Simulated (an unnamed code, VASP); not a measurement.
## Two plane-wave programs on Te2Mo

```
CELL_PARAMETERS angstrom
3.49712 0.00000 0.00000
-1.74856 3.02859 0.00000
0.00000 0.00000 13.71004
ATOMIC_POSITIONS crystal
Te 0.33333 0.66667 0.11740
Te 0.44934 0.33333 0.53439
Te 0.66667 0.33333 0.88260
Te 0.33333 0.66667 0.38246
Mo 0.33333 0.66667 0.75007
Mo 0.66667 0.33333 0.24993
```

Alike in both runs: task single point; functional PBE; dispersion D3(BJ); k mesh 9 × 9 × 2; occupations tetrahedron; no spin polarisation.

|  | VASP | unnamed code |
| --- | --- | --- |
| version | VASP 6.6.1 | unnamed code |
| potentials or method | VASP PAW PBE potentials, release 64 (Te, Mo_sv) | scalar-relativistic, plane waves, PAW |
| plane-wave cutoff (eV) | 500 | 420 |
| valence electrons in the cell | 52 | 92 |

```csv
,VASP,unnamed code,unnamed code less VASP
gap on the k mesh at the Fermi level (eV),none,none,-
pressure (GPa),0.8,0.8,-0.05
"traceless stress, the component that is largest in VASP (GPa)",-3.27,-3.21,+0.053
rms of the force components (eV/Å),1.845,1.824,-0.0209
```

Atom by atom the forces differ by 0.023 eV/Å (rms over components). A gap of «none» marks a metal or a gap that the smearing closes. VASP's potentials hold 52 valence electrons a cell and the unnamed code's 92, so a difference there can come from the potentials and not from the codes. The unnamed code's warnings: band table not solved further, tetrahedron derivatives may miss energy slope.

Spin-orbit coupling is off throughout.

How long it took:

|  | VASP | unnamed code |
| --- | --- | --- |
| wall time | not given | 73 s |
| run on | 1 core | 2 threads |
| processor | virtual AMD Turin | Arm Neoverse N1 |
| launch command | `mpirun -np 1 vasp_std > vasp.out` | `dft run input.yaml --threads 2 --pin off --max-ram 4096MiB --backend cpu --events-out ev --progress --plain --runs-dir out` |

Each run was timed once on a host shared with other jobs, which can slow it. A run may also have computed things that aren't shown. The unnamed code was a development build.
